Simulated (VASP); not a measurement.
A run of VASP 6.6.1 is set up as follows.

File INCAR:

```
ALGO = Normal
EDIFF = 1E-6
ENCUT = 500
GGA_COMPAT = F
ISIF = 2
ISMEAR = 0
LASPH = T
LCHARG = F
LREAL = F
LWAVE = F
NBANDS = 23
NELM = 120
PREC = Accurate
SIGMA = 0.05
```

Contents of KPOINTS:

```
k-points
0
Gamma
  6 6 4
```

File POSCAR:

```
KNaICl
1.0
    4.2358756963      0.0000000000      0.0000000000
    0.0000000000      4.2358756963      0.0000000000
    0.0000000000      0.0000000000      6.0403587429
K Na I Cl
1 1 1 1
Direct
    0.5000000000      0.5000000000      0.5000000000
    0.0000000000      0.0000000000      0.0000000000
    0.5000000000      0.5000000000      0.0000000000
    0.0000000000      0.0000000000      0.5000000000
```

Potentials or basis: VASP PAW LDA potentials, release 64 (K_sv, Na_pv, I, Cl).

Launch:

```sh
$ cat potpaw_LDA.64/K_sv/POTCAR potpaw_LDA.64/Na_pv/POTCAR potpaw_LDA.64/I/POTCAR potpaw_LDA.64/Cl/POTCAR > POTCAR
$ mpirun -np 1 vasp_std > vasp.out
```

Q: Estimate the band gap on the k mesh.

A: 4.27 eV.

Q: Estimate the pressure.

A: 3.2 GPa.

Stress tensor (GPa, compression positive):
```
2.05 0.00 0.00
0.00 2.05 0.00
0.00 0.00 5.55
```

Caveat: the cell stands under pressure; spin-orbit coupling is left out, which moves the levels of the heavy elements.

Timing: the LDA single point behind this (4 atoms in its input) took 49 s of wall time on one MPI rank of Intel Xeon (Emerald Rapids). The host was shared, so the time is rough.
